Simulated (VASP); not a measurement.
# Si (Fd-3m) in VASP: single point with PBE

Aim: the single point of Si with PBE.

Everything below comes from runs of VASP 6.6.1. Logs are shortened: lines on timing, memory, paths and dates and some standing lists are left out, and cuts for length are marked.

## 1. The cell of the first run

It takes space group Fd-3m (No. 227, cubic). The conventional cell has a = 5.434 Å, b = 5.434 Å, c = 5.434 Å, α = 90.00°, β = 90.00°, γ = 90.00°. Si (site symmetry -43m) has 4 Si at 2.35 Å within 3.1 Å.

## 2. Single point, PBE

INCAR

```
PREC = Accurate ; ENCUT = 500
EDIFF = 1E-6 ; ISMEAR = 0
SIGMA = 0.01 ; LREAL = F
LASPH = T ; NELM = 120
ALGO = Normal ; ISIF = 2
LWAVE = F ; LCHARG = F
GGA = PE ; NBANDS = 11
GGA_COMPAT = F
```

KPOINTS

```
Automatic mesh
0
Gamma
  6 6 6
```

POSCAR

```
Si
1.0
    0.0000000000      2.7168139055      2.7168139055
    2.7168139055      0.0000000000      2.7168139055
    2.7168139055      2.7168139055      0.0000000000
Si
2
Direct
    0.7500000000      0.7500000000      0.7500000000
    0.5000000000      0.5000000000      0.5000000000
```

Potentials or basis: VASP PAW PBE potentials, release 64 (Si).

Launch:

```
$ cat potpaw_PBE.64/Si/POTCAR > POTCAR
$ mpirun -np 1 vasp_std > vasp.out
```

OUTCAR:

```text
PREC = Accurate
   ENCUT = 500
   EDIFF = 1E-6
   ISMEAR = 0
   LREAL = F
   LASPH = T
   NELM = 120
   ISIF = 2
   GGA = PE

 ion  position               nearest neighbor table
   1  0.750  0.750  0.750-   2 2.35   2 2.35   2 2.35   2 2.35
   2  0.500  0.500  0.500-   1 2.35   1 2.35   1 2.35   1 2.35

  LATTYP: Found a face centered cubic cell.
 ALAT       =     5.4336278110

  Lattice vectors:

 A1 = (   0.0000000000,   2.7168139055,   2.7168139055)
 A2 = (   2.7168139055,   0.0000000000,   2.7168139055)
 A3 = (   2.7168139055,   2.7168139055,   0.0000000000)

Analysis of symmetry for initial positions (statically):
=====================================================================
 Subroutine PRICEL returns:
 Original cell was already a primitive cell.

 Routine SETGRP: Setting up the symmetry group for a
 face centered cubic supercell.

 Subroutine GETGRP returns: Found 48 space group operations
 (whereof 24 operations were pure point group operations)
 out of a pool of 48 trial point group operations.

The static configuration has the point symmetry T_d .
 The point group associated with its full space group is O_h .

Analysis of symmetry for dynamics (positions and initial velocities):
=====================================================================
 Subroutine PRICEL returns:
 Original cell was already a primitive cell.

 Routine SETGRP: Setting up the symmetry group for a
 face centered cubic supercell.

 Subroutine GETGRP returns: Found 48 space group operations
 (whereof 24 operations were pure point group operations)
 out of a pool of 48 trial point group operations.

The dynamic configuration has the point symmetry T_d .
 The point group associated with its full space group is O_h .

 Subroutine INISYM returns: Found 48 space group operations
 (whereof 24 operations are pure point group operations),
 and found     1 'primitive' translations

----------------------------------------------------------------------------------------

                                     Primitive cell

  volume of cell :      40.1060

  direct lattice vectors                    reciprocal lattice vectors
     0.000000000  2.716813906  2.716813906    -0.184039105  0.184039105  0.184039105
     2.716813906  0.000000000  2.716813906     0.184039105 -0.184039105  0.184039105
     2.716813906  2.716813906  0.000000000     0.184039105  0.184039105 -0.184039105

  length of vectors
     3.842155072  3.842155072  3.842155072     0.318765081  0.318765081  0.318765081

  position of ions in fractional coordinates (direct lattice)
     0.750000000  0.750000000  0.750000000
     0.500000000  0.500000000  0.500000000

  ion indices of the primitive-cell ions
   primitive index   ion index
                 1           1
                 2           2

----------------------------------------------------------------------------------------

 KPOINTS: Automatic mesh

Automatic generation of k-mesh.
 Grid dimensions read from file:
 generate k-points for:    6    6    6

 Generating k-lattice:

  Cartesian coordinates                     Fractional coordinates (reciprocal lattice)
    -0.030673184  0.030673184  0.030673184     0.166666667  0.000000000  0.000000000
     0.030673184 -0.030673184  0.030673184     0.000000000  0.166666667  0.000000000
     0.030673184  0.030673184 -0.030673184     0.000000000  0.000000000  0.166666667

  Length of vectors
     0.053127513  0.053127513  0.053127513

  Shift w.r.t. Gamma in fractional coordinates (k-lattice)
     0.000000000  0.000000000  0.000000000

 Subroutine IBZKPT returns following result:
 ===========================================

 Found     16 irreducible k-points:

 Following reciprocal coordinates:
            Coordinates               Weight
  0.000000  0.000000  0.000000      1.000000
  0.166667  0.000000  0.000000      8.000000
  0.333333  0.000000  0.000000      8.000000
  0.500000  0.000000  0.000000      4.000000
  0.166667  0.166667  0.000000      6.000000
  0.333333  0.166667  0.000000     24.000000
[... 8 lines left out ...]
 -0.333333  0.333333  0.166667     24.000000
 -0.333333  0.500000  0.166667     12.000000
   k-points           NKPTS =     16   k-points in BZ     NKDIM =     16   number of bands    NBANDS=     11
   number of dos      NEDOS =    301   number of ions     NIONS =      2
   total plane-waves  NPLWV =  21952
   dimension x,y,z NGX =    28 NGY =   28 NGZ =   28
   dimension x,y,z NGXF=    56 NGYF=   56 NGZF=   56
   ions per type =               2
   NGX,Y,Z   is equivalent  to a cutoff of  12.12, 12.12, 12.12 a.u.
   NGXF,Y,Z  is equivalent  to a cutoff of  24.23, 24.23, 24.23 a.u.
 SYSTEM =  unknown system
   PREC   = accura    normal or accurate (medium, high low for compatibility)
   ISTART =      0    job   : 0-new  1-cont  2-samecut
   ICHARG =      2    charge: 1-file 2-atom 10-const
   ISPIN  =      1    spin polarized calculation?
   LNONCOLLINEAR =      F non collinear calculations
   LSORBIT =      F    spin-orbit coupling
   LASPH  =      T    aspherical Exc in radial PAW
   ENCUT  =  500.0 eV  36.75 Ry    6.06 a.u.   7.01  7.01  7.01*2*pi/ulx,y,z
   NELM   =    120;   NELMIN=  2; NELMDL= -5     # of ELM steps
   EDIFF  = 0.1E-05   stopping-criterion for ELM
   LREAL  =      F    real-space projection
   EDIFFG = 0.1E-04   stopping-criterion for IOM
   NSW    =      0    number of steps for IOM
   IBRION =     -1    ionic relax: 0-MD 1-quasi-New 2-CG
   NFREE  =      0    steps in history (QN), initial steepest desc. (CG)
   ISIF   =      2    stress and relaxation
   ISYM   =      2    0-nonsym 1-usesym 2-fastsym
   POTIM  = 0.5000    time-step for ionic-motion
   TEBEG  =    0.0;   TEEND  =   0.0 temperature during run
   PSTRESS=    0.0 pullay stress
   NELECT =       8.0000    total number of electrons
   NUPDOWN=      -1.0000    fix difference up-down
   EMIN   =  10.00;   EMAX   =-10.00  energy-range for DOS
   EFERMI =   0.00;   METHOD = LEGACY
   ISMEAR =     0;   SIGMA  =   0.01  broadening in eV -4-tet -1-fermi 0-gaus
   EFERMI_NEDOS =   21; number of points for ismear=-14 and -15
   IALGO  =     38    algorithm
   IMIX   =      4    mixing-type and parameters
     AMIX     =   0.40;   BMIX     =  1.00
     AMIX_MAG =   1.60;   BMIX_MAG =  1.00
  volume/ion in A,a.u.               =      20.05       135.32
  Fermi-wavevector in a.u.,A,eV,Ry     =   0.956537  1.807592 12.448818  0.914962
  Thomas-Fermi vector in A             =   2.085474
   LORBIT       =      0    0 simple, 1 ext, 2 COOP (PROOUT), +10 PAW based schemes
   GGA     = PE    functional components
   LHFCALC =     F    Hartree Fock is set to
   AEXX    =    0.0000 exact exchange contribution
   IVDW    =     0    specifies the selected vdW correction
   LEPSILON=     F    determine dielectric tensor
   LRPA    =     F    only Hartree local field effects (RPA)
 non-spin polarized calculation
 Gauss-broadening in eV      SIGMA  =   0.01
  energy-cutoff  :      500.00
  volume of cell :       40.11
 maximum number of plane-waves:      1034
   NGX = 13   NGY = 13   NGZ = 13

 number of electron       8.0000001 magnetization

 Free energy of the ion-electron system (eV)
  ---------------------------------------------------
  ext. energy  EPLUGINS =         0.00000000
  ---------------------------------------------------
  free energy    TOTEN  =       -10.82168801 eV

  energy without entropy =      -10.82168801  energy(sigma->0) =      -10.82168801

 E-fermi :   5.8900     XC(G=0):  -9.3982

 val. band max:        5.8174530680   @ k =   0.0000   0.0000   0.0000
 cond. band min:       6.5281116636   @ k =   0.5000   0.5000   0.0000
 fundamental gap:      0.7106585956
 Fermi energy:         5.8900276014

 k-point     1 :       0.0000    0.0000    0.0000
  band No.  band energies     occupation
      1      -6.1304      2.00000
      2       5.8175      2.00000
      3       5.8175      2.00000
      4       5.8175      2.00000
      5       8.3793      0.00000
      6       8.3793      0.00000
      7       8.3793      0.00000
      8       9.1732      0.00000
      9      13.5327      0.00000
     10      13.5327      0.00000
     11      13.7699      0.00000

 k-point     2 :       0.1667    0.0000    0.0000
  band No.  band energies     occupation
      1      -5.7696      2.00000
      2       3.4394      2.00000
      3       5.3681      2.00000
      4       5.3681      2.00000
      5       8.1648      0.00000
      6       9.0257      0.00000
      7       9.0257      0.00000
      8      11.2621      0.00000
      9      12.8987      0.00000
     10      12.8987      0.00000
     11      14.8989      0.00000

 k-point     3 :       0.3333    0.0000    0.0000
  band No.  band energies     occupation
      1      -4.7555      2.00000
      2       0.4901      2.00000
      3       4.8192      2.00000
      4       4.8192      2.00000
      5       7.5764      0.00000
      6       9.3217      0.00000
      7       9.3217      0.00000
      8      13.6804      0.00000
      9      13.7968      0.00000
     10      13.7968      0.00000
     11      14.9287      0.00000

 k-point     4 :       0.5000    0.0000    0.0000
  band No.  band energies     occupation
      1      -3.8027      2.00000
      2      -1.1424      2.00000
      3       4.6214      2.00000
      4       4.6214      2.00000
      5       7.3509      0.00000
      6       9.1551      0.00000
      7       9.1551      0.00000
      8      13.5420      0.00000
      9      16.3595      0.00000
     10      16.3595      0.00000
     11      17.1590      0.00000

 k-point     5 :       0.1667    0.1667    0.0000
  band No.  band energies     occupation
      1      -5.6469      2.00000
      2       3.7804      2.00000
      3       4.6271      2.00000
      4       4.6271      2.00000
      5       7.5218      0.00000
      6      10.1131      0.00000
      7      10.1584      0.00000
      8      10.1584      0.00000
      9      12.4231      0.00000
     10      14.0699      0.00000
     11      15.5697      0.00000
[... 99 lines left out ...]
 k-point    13 :       0.5000    0.5000    0.0000
  band No.  band energies     occupation
      1      -1.9913      2.00000
      2      -1.9913      2.00000
      3       2.9711      2.00000
      4       2.9711      2.00000
      5       6.5281      0.00000
      6       6.5281      0.00000
      7      15.9181      0.00000
      8      15.9181      0.00000
      9      16.7843      0.00000
     10      16.7843      0.00000
     11      18.3309      0.00000

 k-point    14 :       0.5000    0.3333    0.1667
  band No.  band energies     occupation
      1      -3.8440      2.00000
      2       0.1791      2.00000
      3       2.2551      2.00000
      4       3.5275      2.00000
      5       8.6687      0.00000
      6       9.5296      0.00000
      7      10.0481      0.00000
      8      12.8764      0.00000
      9      14.8109      0.00000
     10      15.7185      0.00000
     11      18.8411      0.00000

 k-point    15 :      -0.3333    0.3333    0.1667
  band No.  band energies     occupation
      1      -2.8609      2.00000
      2      -1.0184      2.00000
      3       1.8156      2.00000
      4       3.0618      2.00000
      5       9.1708      0.00000
      6       9.3718      0.00000
      7      11.9126      0.00000
      8      12.3312      0.00000
      9      13.3661      0.00000
     10      16.9095      0.00000
     11      17.7666      0.00000

 k-point    16 :      -0.3333    0.5000    0.1667
  band No.  band energies     occupation
      1      -1.8719      2.00000
      2      -1.8719      2.00000
      3       2.1802      2.00000
      4       2.1802      2.00000
      5       8.5645      0.00000
      6       8.5645      0.00000
      7      12.5748      0.00000
      8      12.5748      0.00000
      9      16.3823      0.00000
     10      16.3823      0.00000
     11      18.7623      0.00000

------------------------ aborting loop because EDIFF is reached ----------------------------------------

  FORCE on cell =-STRESS in cart. coord.  units (eV):
  Direction    XX          YY          ZZ          XY          YZ          ZX
  --------------------------------------------------------------------------------------
  -------------------------------------------------------------------------------------
  Total        0.4658787      0.4658787      0.4658787     -0.0000000     -0.0000000      0.0000000
  in kB       18.6111754     18.6111754     18.6111754     -0.0000000     -0.0000000      0.0000000
  external PRESSURE =      18.6111754 kB  Pullay stress =       0.0000000 kB

 VOLUME and BASIS-vectors are now :
 -----------------------------------------------------------------------------
  energy-cutoff  :      500.00
  volume of cell :       40.11
      direct lattice vectors                 reciprocal lattice vectors
     0.000000000  2.716813906  2.716813906    -0.184039105  0.184039105  0.184039105
     2.716813906  0.000000000  2.716813906     0.184039105 -0.184039105  0.184039105
     2.716813906  2.716813906  0.000000000     0.184039105  0.184039105 -0.184039105

 POSITION                                       TOTAL-FORCE (eV/Angst)
 -----------------------------------------------------------------------------------
      4.07522      4.07522      4.07522         0.000000      0.000000      0.000000
      2.71681      2.71681      2.71681        -0.000000     -0.000000     -0.000000
 -----------------------------------------------------------------------------------
    total drift:                                0.000000      0.000000     -0.000000

  FREE ENERGIE OF THE ION-ELECTRON SYSTEM (eV)
  ---------------------------------------------------
  free  energy   TOTEN  =       -10.8216880058 eV

  energy  without entropy=      -10.8216880058  energy(sigma->0) =      -10.82168801
```

It took 6.8 s on 1 thread of Intel Xeon 8259CL, shared host; peak memory 0.14 GiB.

Results:

```yaml
Free_energy: -10.8217 eV
Pressure: 1.9 GPa
Band_gap_on_the_k_mesh: 0.71 eV (least direct gap 2.56 eV)
```

Levels at points of the mesh, in eV from the valence-band top:
```csv
k point,band 2,band 3,band 4,band 5,band 6,band 7
"(0.00, 0.00, 0.00)",0.00,0.00,0.00,2.56,2.56,2.56
"(0.50, 0.00, 0.00)",-6.96,-1.20,-1.20,1.53,3.34,3.34
"(0.50, 0.50, 0.00)",-7.81,-2.85,-2.85,0.71,0.71,10.10
```
